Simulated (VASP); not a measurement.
A run of VASP 6.6.1:

The input INCAR:

```
PREC = Accurate
ENCUT = 520
EDIFF = 1E-6
ISMEAR = 0
SIGMA = 0.03
LREAL = F
LASPH = T
NELM = 120
ALGO = Normal
ISIF = 2
LWAVE = F
LCHARG = F
LDIPOL = T
IDIPOL = 3
DIPOL = 0.5 0.5 0.294
GGA = PS
NBANDS = 11
GGA_COMPAT = F
NELMDL = -8
```

KPOINTS

```
regular mesh
0
Gamma
  18 18 1
```

Contents of POSCAR:

```
C
1.0
    2.4586883998      0.0000000000      0.0000000000
   -1.2293441999      2.1292866142      0.0000000000
    0.0000000000      0.0000000000     23.8000000000
C
2
Direct
    0.3333333333      0.6666666667      0.2941176471
    0.6666666667      0.3333333333      0.2941176471
```

Potentials or basis: VASP PAW PBE potentials, release 64 (C).

The run is started by

```console
$ cat potpaw_PBE.64/C/POTCAR > POTCAR
$ mpirun -np 1 vasp_std > vasp.out
```

Hardware: 1 thread of Intel(R) Xeon(R) Processor (Emerald Rapids), with other jobs on the host.

Question: Estimate the wall time of this run.

Answer: Run time: 90 s on 1 thread of Intel(R) Xeon(R) Processor (Emerald Rapids), on a shared host, peak memory 0.23 GiB. Counts: scf iterations 23, k points 37.
